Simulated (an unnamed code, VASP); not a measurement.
Ga: VASP beside the unnamed code

```
CELL_PARAMETERS angstrom
0.00000 2.12709 2.12709
2.12709 0.00000 2.12709
2.12709 2.12709 0.00000
ATOMIC_POSITIONS crystal
Ga 0.00000 0.00000 0.00000
```

Alike in both runs: task single point; functional LDA; k mesh 15 × 15 × 15; occupations fermi-dirac, width 0.1 eV; no spin polarisation.

|  | VASP | unnamed code |
| --- | --- | --- |
| version | VASP 6.6.1 | unnamed code |
| potentials or method | VASP PAW LDA potentials, release 64 (Ga_d), cutoff 520 eV | plane waves (420 eV) with PAW, scalar-relativistic |
| valence electrons in the cell | 13 | 13 |

|  | VASP | unnamed code | unnamed code less VASP |
| --- | --- | --- | --- |
| pressure (GPa) | -5.8 | -5.8 | -0.02 |

LDA's correlation is that of Perdew and Zunger in VASP and of Perdew and Wang (1992) in the unnamed code.

How long it took:

- unnamed code: 1.9 s of wall time on 2 threads of an Intel Xeon Platinum 8375C (Ice Lake).

Each run was timed once on a host shared with other jobs, which can slow it. A time includes anything else that the run computed. The unnamed code was a development build. These times show the scale of the cost.
